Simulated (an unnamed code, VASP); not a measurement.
Two plane-wave programs on NaGeCl3

The input POSCAR:

```
NaGeCl3
1.0
    5.4504139987      0.0000000000      0.0000000000
    0.0000000000      5.4504139987      0.0000000000
    0.0000000000      0.0000000000      5.1123418075
Na Ge Cl
1 1 3
Direct
    0.0000000000      0.0000000000      0.0000000000
    0.5000000000      0.5000000000      0.5000000000
    0.5000000000      0.5000000000      0.0000000000
    0.5000000000      0.0000000000      0.5000000000
    0.0000000000      0.5000000000      0.5000000000
```

The input INCAR.step1:

```
PREC = Accurate ; ENCUT = 520
ISMEAR = 0 ; SIGMA = 0.01
LREAL = False ; LASPH = True
NELM = 100 ; NBANDS = 29
GGA = PE ; ALGO = Normal
EDIFF = 1E-4 ; LWAVE = True
LCHARG = False
```

Contents of INCAR.step2:

```
PREC = Accurate ; ENCUT = 520
EDIFF = 1E-6 ; ISMEAR = 0
SIGMA = 0.01 ; LREAL = False
LASPH = True ; NELM = 100
ALGO = Normal ; ISIF = 2
LWAVE = False ; LCHARG = False
METAGGA = R2SCAN ; LMIXTAU = True
NBANDS = 29 ; ISTART = 1
```

The input KPOINTS:

```
Automatic mesh
0
Gamma
  6 6 6
```

Input for the unnamed code:

```yaml
crystal:
  lattice:
    - [5.4504139987, 0.0, 0.0]
    - [0.0, 5.4504139987, 0.0]
    - [0.0, 0.0, 5.1123418075]
  atoms:
    - { symbol: Na, position: [0.0, 0.0, 0.0] }
    - { symbol: Ge, position: [0.5, 0.5, 0.5] }
    - { symbol: Cl, position: [0.5, 0.5, 0.0] }
    - { symbol: Cl, position: [0.5, 0.0, 0.5] }
    - { symbol: Cl, position: [0.0, 0.5, 0.5] }
kpoints:
  mp_grid: { grid: [6, 6, 6] }
  band_path:
    path: [[0.0, 0.0, 0.0], [0.0, 0.5, 0.0], [0.5, 0.5, 0.0], [0.5, 0.5, 0.5]]
    npoints: 1
hamiltonian:
  xc: r2scan
scf:
  occupations: { method: fixed }
  n_extra_bands: 5
output:
  forces: true
  stress: true
  eigenvalues: true
```

Change from the starting cell: epitaxial_xy strain +5.0%.

Alike in both runs: task single point; functional r2SCAN; k mesh 6 × 6 × 6; no spin polarisation.

```csv
,VASP,unnamed code
version,VASP 6.6.1,unnamed code
potentials or method,"VASP PAW PBE potentials, release 64 (Na_pv, Ge_d, Cl)","plane waves, PAW"
plane-wave cutoff (eV),520,500
occupations,"gaussian, width 0.01 eV",fixed
valence electrons in the cell,42,44
```

|  | VASP | unnamed code | unnamed code less VASP |
| --- | --- | --- | --- |
| gap on the k mesh at the Fermi level (eV) | 1.02 | 1.01 | -0.010 |
| pressure (GPa) | -2.1 | -2.0 | +0.11 |
| traceless stress, the component that is largest in VASP (GPa) | 1.79 | 1.80 | +0.011 |

VASP's potentials were made for PBE, not for r2SCAN. VASP's potentials hold 42 valence electrons a cell and the unnamed code's 44, so a difference there can come from the potentials and not from the codes.

Run times:

|  | unnamed code | VASP |
| --- | --- | --- |
| wall time | 26 s | not given |
| run on | 2 threads | 1 core |
| processor | Arm Neoverse N1 | virtual AMD Turin |
| launch command | `dft run input.yaml --threads 2 --pin off --max-ram 2211MiB --backend cpu --events-out ev --progress --plain --runs-dir out` | `mpirun -np 1 vasp_std > vasp.out` |

Each time is that of a single run on a host shared with other jobs, which can slow it. A run may also have computed things that aren't shown. The unnamed code was a development build. These times show the scale of the cost.
